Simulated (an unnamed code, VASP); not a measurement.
## One calculation of Sc2Si3, two programs

```xyz
5
Lattice="3.7052 0.0000 0.0000 -1.8526 3.2088 0.0000 0.0000 0.0000 8.0971" Properties=species:S:1:pos:R:3 pbc="T T T"
Sc    0.0000    2.1392    1.6586
Sc    1.8526    1.0696    6.4385
Si    0.0000    0.0000    0.0000
Si    0.0000    2.1392    4.5720
Si    1.8526    1.0696    3.5251
```

Alike in both runs: functional PBE; k mesh 6 × 6 × 4; occupations gaussian, width 0.1 eV; no spin polarisation.

The unnamed code relaxed the structure, and its values are those at the end. VASP's run is a single point on that final structure, the one shown.

```csv
,VASP,unnamed code
version,VASP 6.6.1,unnamed code
potentials or method,"VASP PAW PBE potentials, release 64 (Sc_sv, Si)","scalar-relativistic, plane waves, PAW"
plane-wave cutoff (eV),520,420
valence electrons in the cell,34,34
```

The unnamed code gave:

```
gap on the k mesh at the Fermi level (eV) : none
pressure (GPa)                            : 0.1
rms of the force components (eV/Å)        : 0.018
```

Question: What did VASP give for the same quantities?

Answer: gap on the k mesh at the Fermi level (eV): none; pressure (GPa): 0.1; rms of the force components (eV/Å): 0.015.

A gap of «none» marks a metal or a gap that the smearing closes.

Run times:

- unnamed code: 47 s of wall time on 1 thread of an Intel Xeon 6975P-C (Granite Rapids), started by `dft run input.yaml --threads 1 --pin off --max-ram 2560MiB --backend cpu --events-out ev --progress --plain --runs-dir out`.

Each time is that of a single run on a shared host, so it is rough. The unnamed code's time covers its whole relaxation, of 15 steps. The unnamed code was a development build. These times show the scale of the cost.
